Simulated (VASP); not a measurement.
Crystal: Cs.

```
Cs
1.0
     9.59584    0.00000    0.00000
     0.00000    9.59584    0.00000
     0.00000    0.00000    9.59584
Cs
8
Direct
  0.00000 0.00000 0.00000
  0.50000 0.50000 0.50000
  0.25000 0.00000 0.50000
  0.75000 0.00000 0.50000
  0.50000 0.25000 0.00000
  0.50000 0.75000 0.00000
  0.00000 0.50000 0.25000
  0.00000 0.50000 0.75000
```

```yaml
Program: VASP 6.6.1
Task: relaxation of cell and atoms
Functional: revPBE
Potentials_or_basis: VASP PAW PBE potentials, release 64 (Cs_sv)
Cutoff: 600 eV
k_mesh: 3 × 3 × 3
Occupations: fermi-dirac, width 0.1 eV
Spin: no spin polarisation
```

At the start: pressure 0.4 GPa; volume 110.45 Å³/atom.

Problem. Where does the relaxation end?

Solution. Over 4 steps the energy falls by 19.5 meV/atom and the volume is 129.99 Å³/atom (+17.7 %); space group Pm-3n (No. 223, to 0.1 Å) before and after.

The path:
```
step  energy change (eV)  largest force (eV/Å)  pressure (GPa)  volume (Å³)
   1              0.0000                0.0000            0.35       883.59
   2             -0.0605                0.0000            0.26       915.17
   3             -0.1516                0.0000            0.05      1014.41
   4             -0.1558                0.0000            0.01      1039.93
```

Final structure:
```yaml
crystal:
  lattice:
    - [10.13138, 0.00000, 0.00000]
    - [0.00000, 10.13138, 0.00000]
    - [0.00000, 0.00000, 10.13138]
  atoms:
    - { symbol: Cs, position: [0.00000, 0.00000, 0.00000] }
    - { symbol: Cs, position: [0.50000, 0.50000, 0.50000] }
    - { symbol: Cs, position: [0.25000, 0.00000, 0.50000] }
    - { symbol: Cs, position: [0.75000, 0.00000, 0.50000] }
    - { symbol: Cs, position: [0.50000, 0.25000, 0.00000] }
    - { symbol: Cs, position: [0.50000, 0.75000, 0.00000] }
    - { symbol: Cs, position: [0.00000, 0.50000, 0.25000] }
    - { symbol: Cs, position: [0.00000, 0.50000, 0.75000] }
```

Caveat: the volume moved by over 15 % at a fixed basis, so the end points are rough; the PAW data sets were made with another functional, which shifts forces and pressure a little.

Time and hardware: the revPBE cell relaxation behind this (8 atoms in its input) took 5.8 min of wall time on one MPI rank of AMD EPYC 9R45 (Zen 5). Launch command: `mpirun -np 1 vasp_std > vasp.out`. The host was shared with other jobs.
